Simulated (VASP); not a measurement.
Input of a VASP 6.6.1 run:

POSCAR

```
SrTe
1.0
    0.0000000000      3.3527582052      3.3527582052
    3.3527582052      0.0000000000      3.3527582052
    3.3527582052      3.3527582052      0.0000000000
Sr Te
1 1
Direct
    0.0000000000      0.0000000000      0.0000000000
    0.5000000000      0.5000000000      0.5000000000
```

File INCAR.step1:

```
SYSTEM = SrTe
  ALGO = Normal
  EDIFF = 1E-5
  ENCUT = 400
  GGA = PE
  GGA_COMPAT = .False.
  ISIF = 2
  ISMEAR = 0
  LASPH = .True.
  LCHARG = .False.
  LREAL = .False.
  LWAVE = .True.
  NBANDS = 15
  NELM = 120
  PREC = Accurate
  SIGMA = 0.01
```

File INCAR.step2:

```
SYSTEM = SrTe
  ALGO = Normal
  EDIFF = 1E-6
  ENCUT = 400
  GGA = PE
  GGA_COMPAT = .False.
  HFSCREEN = 0.2079
  ISIF = 2
  ISMEAR = 0
  ISTART = 1
  LASPH = .True.
  LCHARG = .False.
  LHFCALC = .True.
  LREAL = .False.
  LWAVE = .False.
  NBANDS = 15
  NELM = 120
  PREC = Accurate
  PRECFOCK = Normal
  SIGMA = 0.01
```

Contents of KPOINTS:

```
k-points
0
Gamma
  2 2 2
  0 0 0
```

Potentials or basis: VASP PAW PBE potentials, release 64 (Sr_sv, Te).

Launch:

```bash
$ cat potpaw_PBE.64/Sr_sv/POTCAR potpaw_PBE.64/Te/POTCAR > POTCAR
$ cp INCAR.step1 INCAR
$ mpirun -np 1 vasp_std > vasp.out
$ cp INCAR.step2 INCAR
$ mpirun -np 1 vasp_std > vasp.out
```

What does it give for the pressure?

1.5 GPa.

Estimate the band gap on the k mesh.

2.51 eV (least direct gap 3.31 eV).

Caveat: the k points lie up to 0.81 Å⁻¹ apart; the PAW data sets were made with another functional, which shifts forces and pressure a little; spin-orbit coupling is left out, which moves the levels of the heavy elements. A k mesh can miss the band edges.

The HSE06 single point behind this (2 atoms in its input) needed 50 s (wall time) on one MPI rank of Intel Xeon 6975P-C (Granite Rapids). The host was shared with other jobs.
